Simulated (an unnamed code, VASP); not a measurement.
## Cr in VASP and in the unnamed code

```
CELL_PARAMETERS angstrom
-0.01743 1.81563 1.81066
1.83101 -0.01704 1.81027
1.85590 1.84013 -0.04193
ATOMIC_POSITIONS crystal
Cr 0.00000 0.00000 0.00000
```

Alike in both runs: task single point; functional PBE; k mesh 10 × 10 × 10; occupations fermi-dirac, width 0.05 eV; collinear spin; fixed moment 4.5 μB.

|  | VASP | unnamed code |
| --- | --- | --- |
| version | VASP 6.6.1 | unnamed code |
| potentials or method | VASP PAW PBE potentials, release 64 (Cr_pv) | unnamed-code PAW |
| plane-wave cutoff (eV) | 520 | 420 |
| valence electrons in the cell | 12 | 14 |

```tsv
	VASP	unnamed code	unnamed code less VASP
net moment per atom (μB)	4.50	4.50	0.000
size of the moment on the site where the two differ most (μB)	4.07	3.83	-0.241
```

Site moments also hang on the region over which each program counts them. VASP's potentials hold 12 valence electrons a cell and the unnamed code's 14, so a difference there can come from the potentials and not from the codes.

How long it took:

|  | VASP | unnamed code |
| --- | --- | --- |
| wall time | not given | 6.8 s |
| run on | 1 core | 2 threads |
| processor | Intel Xeon 6975P-C (Granite Rapids) | Arm Neoverse V2 |
| launch command | `mpirun -np 1 vasp_std > vasp.out` | `dft run input.yaml --threads 2 --pin off --max-ram 5632MiB --backend cpu --events-out ev --progress --plain --runs-dir out` |

Each time is that of a single run on a shared host, so it is rough. A time includes anything else that the run computed. The unnamed code was a development build. These times show the scale of the cost.
